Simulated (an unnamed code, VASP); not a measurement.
Cu in VASP and in the unnamed code

The input INCAR:

```
SYSTEM = Cu
ALGO     = Fast           ! electronic algorithm
EDIFF    = 1E-7           ! SCF threshold, eV
EDIFFG   = -0.005         ! ionic threshold
ENCUT    = 600            ! plane-wave cutoff, eV
GGA      = PE             ! functional
IBRION   = 2              ! ionic algorithm
ISIF     = 3              ! what is computed and relaxed
ISMEAR   = 1              ! smearing method
LASPH    = .TRUE.         ! aspherical terms in the spheres
LCHARG   = .FALSE.        ! write CHGCAR
LREAL    = .FALSE.        ! projectors in reciprocal space
LWAVE    = .FALSE.        ! write WAVECAR
NELM     = 100            ! most SCF steps
NSW      = 80             ! ionic steps
PREC     = Accurate       ! precision mode
SIGMA    = 0.1            ! smearing width, eV
```

KPOINTS

```
k-points
0
G
  16 16 12
  0 0 0
```

Contents of POSCAR:

```
Cu
1.0
    2.5455844123      0.0000000000      0.0000000000
    0.0000000000      2.5455844123      0.0000000000
    0.0000000000      0.0000000000      3.6000000000
Cu
2
Direct
    0.0000000000      0.0000000000      0.0000000000
    0.5000000000      0.5000000000      0.5000000000
```

Input for the unnamed code:

```yaml
crystal:
  lattice:
    - [2.5455844123, 0.0, 0.0]
    - [0.0, 2.5455844123, 0.0]
    - [0.0, 0.0, 3.6]
  atoms:
    - { symbol: Cu, position: [0.0, 0.0, 0.0] }
    - { symbol: Cu, position: [0.5, 0.5, 0.5] }
scf:
  occupations: { method: methfessel_paxton, width: 0.1 }
output:
  forces: true
  stress: true
  eigenvalues: true
hamiltonian:
  xc: pbe
kpoints:
  mp_grid: { grid: [16, 16, 12] }
relax:
  f_tol: 0.005
  cell: { stress_tol: 0.02 }
```

Alike in both runs: task relaxation of cell and atoms; functional PBE; k mesh 16 × 16 × 12; occupations methfessel-paxton of order 1, width 0.1 eV; no spin polarisation.

|  | VASP | unnamed code |
| --- | --- | --- |
| version | VASP 6.6.1 | unnamed code |
| potentials or method | VASP PAW PBE potentials, release 64 (Cu) | scalar-relativistic, plane waves, PAW |
| plane-wave cutoff (eV) | 600 | 420 |
| valence electrons in the cell | 22 | 38 |

```tsv
	VASP	unnamed code	unnamed code less VASP
gap on the k mesh at the Fermi level, each at its own relaxed structure (eV)	none	none	-
relaxed volume (Å³/atom)	12.01	11.95	-0.054
relaxed length of the cell vector where the two differ most in proportion (Å)	3.621	3.615	-0.0069
```

A gap of «none» marks a metal or a gap that the smearing closes. VASP's potentials hold 22 valence electrons a cell and the unnamed code's 38, so a difference there can come from the potentials and not from the codes.

Cost of the runs:

|  | VASP | unnamed code |
| --- | --- | --- |
| wall time | not given | 23 s |
| run on | 1 core | 4 threads |
| processor | AMD EPYC 9R45 (Zen 5) | Intel Xeon Platinum 8175M (Skylake/Cascade Lake) |
| launch command | `mpirun -np 1 vasp_std > vasp.out` | `dft run input.yaml --threads 4 --pin off --max-ram 14336MiB --backend cpu --events-out ev --progress --plain --runs-dir out` |

Each time is that of a single run on a shared host, so it is rough. The unnamed code's time covers its whole relaxation, of 8 steps. The unnamed code was a development build.
